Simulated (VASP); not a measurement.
A run of VASP 6.6.1:

File INCAR:

```
PREC = Accurate ; ENCUT = 500
EDIFF = 1E-6 ; ISMEAR = 0
SIGMA = 0.1 ; LREAL = F
LASPH = T ; NELM = 200
ALGO = Normal ; ISIF = 2
LWAVE = F ; LCHARG = F
ISPIN = 2 ; MAGMOM = 1 1 1 1 1
LORBIT = 11 ; LMAXMIX = 4
GGA = PE ; NBANDS = 37
GGA_COMPAT = F
```

KPOINTS

```
Automatic mesh
0
Gamma
  4 4 4
```

The input POSCAR:

```
MoIr4
1.0
   -2.8444524135      2.8444524135      2.8444524135
    2.8444524135     -2.8444524135      2.8444524135
    2.8444524135      2.8444524135     -2.8444524135
Mo Ir
1 4
Direct
    0.0000000000      0.0000000000      0.0000000000
    0.0000000000      0.0000000000      0.5000000000
    0.0000000000      0.5000000000      0.0000000000
    0.5000000000      0.0000000000      0.0000000000
    0.5000000000      0.5000000000      0.5000000000
```

Potentials or basis: VASP PAW PBE potentials, release 64 (Mo_sv, Ir).

Launch:

```bash
$ cat potpaw_PBE.64/Mo_sv/POTCAR potpaw_PBE.64/Ir/POTCAR > POTCAR
$ mpirun -np 1 vasp_std > vasp.out
```

Hardware: 1 thread of Intel(R) Xeon(R) Processor (Emerald Rapids) (shared host).

Estimate the wall time of this run.

Run time: 68 s on 1 thread of Intel(R) Xeon(R) Processor (Emerald Rapids), with other jobs on the host, peak memory 0.25 GiB. Counts: scf iterations 15, k points 8.
